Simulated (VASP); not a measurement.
Crystal: Al2W3.

```xyz
5
Lattice="4.1926 0.0000 0.0000 -2.0963 3.6309 0.0000 0.0000 0.0000 5.1484" Properties=species:S:1:pos:R:3 pbc="T T T"
Al    2.0963    1.2103    2.5742
Al    0.0000    2.4206    0.0000
W     0.0000    0.0000    3.8376
W     0.0000    0.0000    1.3108
W     2.0963    1.2103    0.0000
```

The cell was generated, and may not be a known phase.

```yaml
Program: VASP 6.6.1
Task: relaxation of cell and atoms
Functional: PBE
Potentials_or_basis: VASP PAW PBE potentials, release 64 (Al, W_sv)
Cutoff: 500 eV
k_mesh: 5 × 5 × 3
Occupations: gaussian, width 0.2 eV
Spin: no spin polarisation
```

At the start: pressure 26.6 GPa; volume 15.67 Å³/atom.

Task: Where does the relaxation end?

Result: Over 8 steps the energy falls by 177.6 meV/atom and the volume is 17.70 Å³/atom (+12.9 %); space group P-6m2 (No. 187, to 0.1 Å) before and after.

Step by step:
| step | energy change (eV) | largest force (eV/Å) | pressure (GPa) | volume (Å³) |
| --- | --- | --- | --- | --- |
| 1 | 0.0000 | 0.1225 | 26.63 | 78.37 |
| 2 | 1.4553 | 0.4739 | -26.00 | 111.63 |
| 3 | -0.8171 | 0.3289 | -2.68 | 89.35 |
| 4 | -0.8212 | 0.3120 | -1.37 | 88.67 |
| 5 | -0.8212 | 0.3066 | -0.94 | 88.46 |
| 6 | -0.8839 | 0.1622 | 0.78 | 87.95 |
| 7 | -0.8870 | 0.1986 | 0.42 | 88.05 |
| 8 | -0.8882 | 0.0367 | -0.48 | 88.52 |

Final structure:
```xyz
5
Lattice="4.4544 0.0000 0.0000 -2.2272 3.8576 0.0000 0.0000 0.0000 5.1514" Properties=species:S:1:pos:R:3 pbc="T T T"
Al    2.2272    1.2859    2.5757
Al    0.0000    2.5718    0.0000
W     0.0000    0.0000    3.8564
W     0.0000    0.0000    1.2950
W     2.2272    1.2859    5.1514
```

Caveat: the k points lie up to 0.41 Å⁻¹ apart in the final cell; the relaxation stopped at a loose force limit of 0.08 eV/Å, so its end isn't a converged minimum.

Run time: the PBE cell relaxation behind this (5 atoms in its input) took 2.8 min on one MPI rank of Intel Xeon 8481C. Command: `mpirun -np 1 vasp_std > vasp.out`. The host was shared with other jobs, which can slow a run.
